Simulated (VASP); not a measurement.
## SnO2: relaxation of cell and atoms with RPBE+D4

Crystal: SnO2.

```
CELL_PARAMETERS angstrom
0.00000 2.57415 2.57415
2.57415 0.00000 2.57415
2.57415 2.57415 0.00000
ATOMIC_POSITIONS crystal
Sn 0.00000 0.00000 0.00000
O 0.75000 0.75000 0.75000
O 0.25000 0.25000 0.25000
```

| Item | Value |
| --- | --- |
| Program | VASP 6.6.1 |
| Task | relaxation of cell and atoms |
| Functional | RPBE |
| Dispersion | D4 |
| Potentials or basis | VASP PAW PBE potentials, release 64 (Sn_d, O) |
| Cutoff | 600 eV |
| k mesh | 9 × 9 × 9 |
| Occupations | fermi-dirac, width 0.05 eV |
| Spin | no spin polarisation |
| Dipole correction | no |
| Further INCAR settings | ALGO = Normal; EDIFF = 1e-06; IBRION = 2; EDIFFG = -0.01; NSW = 60; ISIF = 3 |

```
Relaxed volume                         : 11.15 Å³/atom
Relaxed cell                           : a = 3.617 Å, b = 3.617 Å, c = 3.617 Å, α = 60.00°, β = 60.00°, γ = 60.00°
Space group after relaxing (to 0.05 Å) : Fm-3m (No. 225)
Energy gained by relaxing              : 2.5 meV/atom
Ionic steps                            : 3
Pressure after relaxing                : 0.0 GPa
Dispersion energy per atom             : -0.589 eV
```

Step by step:
```
step  energy change (eV)  largest force (eV/Å)  pressure (GPa)  volume (Å³)
   1              0.0000                0.0000           -3.51        34.11
   2             -0.0019                0.0000            3.29        32.90
   3             -0.0075                0.0000            0.00        33.45
```

Final structure:
```cif
data_structure
_symmetry_space_group_name_H-M 'P 1'
_symmetry_Int_Tables_number 1
_cell_length_a 3.6167
_cell_length_b 3.6167
_cell_length_c 3.6167
_cell_angle_alpha 60.000
_cell_angle_beta 60.000
_cell_angle_gamma 60.000
_cell_volume 33.45
loop_
_atom_site_label
_atom_site_type_symbol
_atom_site_fract_x
_atom_site_fract_y
_atom_site_fract_z
_atom_site_occupancy
Sn1 Sn 0.00000 0.00000 0.00000 1
O1 O 0.75000 0.75000 0.75000 1
O2 O 0.25000 0.25000 0.25000 1
```

Levels at points of the mesh, in eV from the Fermi level:
```tsv
k point	band 11	band 12	band 13	band 14	band 15	band 16
(0.00, 0.00, 0.00)	-1.48	-1.48	-1.48	-0.06	7.02	7.02
```

It took 51 s on 1 thread of Intel(R) Xeon(R) Platinum 8375C CPU @ 2.90GHz (Ice Lake), on a shared host, peak memory 0.19 GiB.

Caveat: the PAW data sets were made with another functional, which shifts forces and pressure a little; spin-orbit coupling is left out, which moves the levels of the heavy elements; pairwise dispersion overbinds metals, which lowers pressure and volume.
